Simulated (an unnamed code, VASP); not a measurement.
## In2Se3: VASP beside the unnamed code

The input INCAR:

```
SYSTEM = In2Se3
ALGO = Normal
EDIFF = 1E-6
ENCUT = 520
GGA = PE
ISIF = 2
ISMEAR = 0
LASPH = .True.
LCHARG = .False.
LREAL = .False.
LWAVE = .False.
NBANDS = 30
NELM = 60
PREC = Accurate
SIGMA = 0.1
```

KPOINTS

```
k-points
0
Gamma
  4 4 4
  0 0 0
```

The input POSCAR:

```
In2Se3
1.0
    3.8898633000      0.0000000000      0.0000000000
    0.0000000000      5.3870540200      0.0000000000
    0.0000000000      0.0000000000      6.5854173500
In Se
2 3
Direct
    0.5000000000      0.0000000000      0.5000000000
    0.0000000000      0.0000000000      0.5000000000
    0.5000000000      0.0000000000      0.2018534300
    0.5000000000      0.0000000000      0.7981465700
    0.0000000000      0.0000000000      0.0000000000
```

Input for the unnamed code:

```yaml
crystal:
  lattice:
    - [3.8898633, 0.0, 0.0]
    - [0.0, 5.38705402, 0.0]
    - [0.0, 0.0, 6.58541735]
  atoms:
    - { symbol: In, position: [0.5, 0.0, 0.5] }
    - { symbol: In, position: [0.0, 0.0, 0.5] }
    - { symbol: Se, position: [0.5, 0.0, 0.20185343] }
    - { symbol: Se, position: [0.5, 0.0, 0.79814657] }
    - { symbol: Se, position: [0.0, 0.0, 0.0] }
basis:
  ecutwfc: 420
kpoints:
  mp_grid: { grid: [4, 4, 4] }
hamiltonian:
  xc: pbe
scf:
  occupations: { method: gaussian, width: 0.1 }
  lower_state_search: "off"
output:
  forces: true
  stress: true
  eigenvalues: true
```

Alike in both runs: task single point; functional PBE; k mesh 4 × 4 × 4; occupations gaussian, width 0.1 eV; no spin polarisation.

|  | VASP | unnamed code |
| --- | --- | --- |
| version | VASP 6.6.1 | unnamed code |
| potentials or method | VASP PAW PBE potentials, release 64 (In_d, Se), cutoff 520 eV | scalar-relativistic, plane waves, PAW |
| valence electrons in the cell | 44 | 74 |

VASP gave:

* gap on the k mesh at the Fermi level (eV): none
* rms of the force components (eV/Å): 5.469

What did the unnamed code give for the same quantities?

gap on the k mesh at the Fermi level (eV): none; rms of the force components (eV/Å): 5.479.

Atom by atom the forces differ by 0.010 eV/Å (rms over components). A gap of «none» marks a metal or a gap that the smearing closes. With one functional, cell and mesh, what is left measures potentials, basis and numerics. VASP's potentials hold 44 valence electrons a cell and the unnamed code's 74, so a difference there can come from the potentials and not from the codes.

The k mesh is coarse, so the values compare programs but aren't converged.

Run times:

|  | VASP | unnamed code |
| --- | --- | --- |
| wall time | not given | 10 s |
| run on | 1 core | 1 thread |
| processor | AMD EPYC 7R13 (Zen 3) | Intel Xeon Platinum 8223CL (Skylake/Cascade Lake) |
| launch command | `mpirun -np 1 vasp_std > vasp.out` | `dft run input.yaml --threads 1 --pin off --max-ram 2560MiB --backend cpu --events-out ev --progress --plain --runs-dir out` |

Each time is that of a single run on a shared host, so it is rough. A time includes anything else that the run computed. The unnamed code was a development build.
